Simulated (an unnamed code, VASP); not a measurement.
**One calculation of Ga3H, two programs**

```xyz
4
Lattice="0.0000 3.1388 3.1388 3.1388 0.0000 3.1388 3.1388 3.1388 0.0000" Properties=species:S:1:pos:R:3 pbc="T T T"
Ga    0.0000    0.0000    0.0000
Ga    1.5694    1.5694    1.5694
Ga    4.7082    4.7082    4.7082
H     3.1388    3.1388    3.1388
```

Alike in both runs: functional PBE; k mesh 6 × 6 × 6; occupations gaussian, width 0.1 eV; no spin polarisation.

The unnamed code relaxed the structure, and its values are those at the end. VASP's run is a single point on that final structure, the one shown.

|  | VASP | unnamed code |
| --- | --- | --- |
| version | VASP 6.6.1 | unnamed code |
| potentials or method | VASP PAW PBE potentials, release 64 (Ga_d, H) | scalar-relativistic, plane waves, PAW |
| plane-wave cutoff (eV) | 520 | 420 |
| valence electrons in the cell | 40 | 40 |

VASP gave:

```
gap on the k mesh at the Fermi level (eV) : none
pressure (GPa)                            : 0.2
```

Problem. Which values does the unnamed code return?

Solution. gap on the k mesh at the Fermi level (eV): none; pressure (GPa): 0.1.

A gap of «none» marks a metal or a gap that the smearing closes.

Time and hardware:

- unnamed code: 10 s of wall time on 1 thread of an Arm Neoverse N1, started by `dft run input.yaml --threads 1 --pin off --max-ram 2560MiB --backend cpu --events-out ev --progress --plain --runs-dir out`.

Each time is that of a single run on a shared host, so it is rough. The unnamed code's time covers its whole relaxation, of 4 steps. The unnamed code was a development build. These times show the scale of the cost.
